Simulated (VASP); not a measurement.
Write the native input for VASP 6.6.1 that does the following.

```
Task                   : single point
Functional             : PBE
Potentials or basis    : VASP PAW PBE potentials, release 64 (Sb, S)
Cutoff                 : 500 eV
k mesh                 : 3 × 3 × 3
Occupations            : gaussian, width 0.2 eV
Spin                   : no spin polarisation
Dipole correction      : no
Further INCAR settings : ALGO = Normal; EDIFF = 1e-06; NBANDS = 32
```

The structure of Sb3S5 lies in POSCAR:

```
Sb3S5
1.0
    0.0000000000      5.2634260415      5.2634260415
    5.2634260415      0.0000000000      5.2634260415
    5.2634260415      5.2634260415      0.0000000000
Sb S
3 5
Direct
    0.5000000000      0.5000000000      0.5000000000
    0.7500000000      0.7500000000      0.7500000000
    0.0000000000      0.0000000000      0.0000000000
    0.1330433766      0.1330433766      0.1330433766
    0.1330433766      0.1330433766      0.6008698702
    0.1330433766      0.6008698702      0.1330433766
    0.6008698702      0.1330433766      0.1330433766
    0.2500000000      0.2500000000      0.2500000000
```

The cell was generated, and may not be a known phase.

One way to write it, as run:

INCAR

```
SYSTEM = Sb3S5
ALGO = Normal
EDIFF = 1E-6
ENCUT = 500
GGA = PE
GGA_COMPAT = .False.
ISIF = 2
ISMEAR = 0
LASPH = .True.
LCHARG = .False.
LREAL = .False.
LWAVE = .False.
NBANDS = 32
NELM = 120
PREC = Accurate
SIGMA = 0.2
```

KPOINTS

```
k-points
0
Gamma
  3 3 3
  0 0 0
```

Potentials or basis: VASP PAW PBE potentials, release 64 (Sb, S).

Launch:

```sh
$ cat potpaw_PBE.64/Sb/POTCAR potpaw_PBE.64/S/POTCAR > POTCAR
$ mpirun -np 1 vasp_std > vasp.out
```

It gave:

```json
{
 "Pressure": "0.3 GPa",
 "Largest force": "0.073 eV/Å",
 "Band gap on the k mesh": "zero (an odd number of electrons rules out a gap without spin polarisation)"
}
```

Caveat: spin-orbit coupling is left out, which moves the levels of the heavy elements; an odd number of electrons without spin polarisation forces a metal; a magnetic or distorted state may lie lower.

Wall time 86 s on 1 thread of Intel(R) Xeon(R) Processor (Emerald Rapids), on a shared host, peak memory 0.39 GiB.
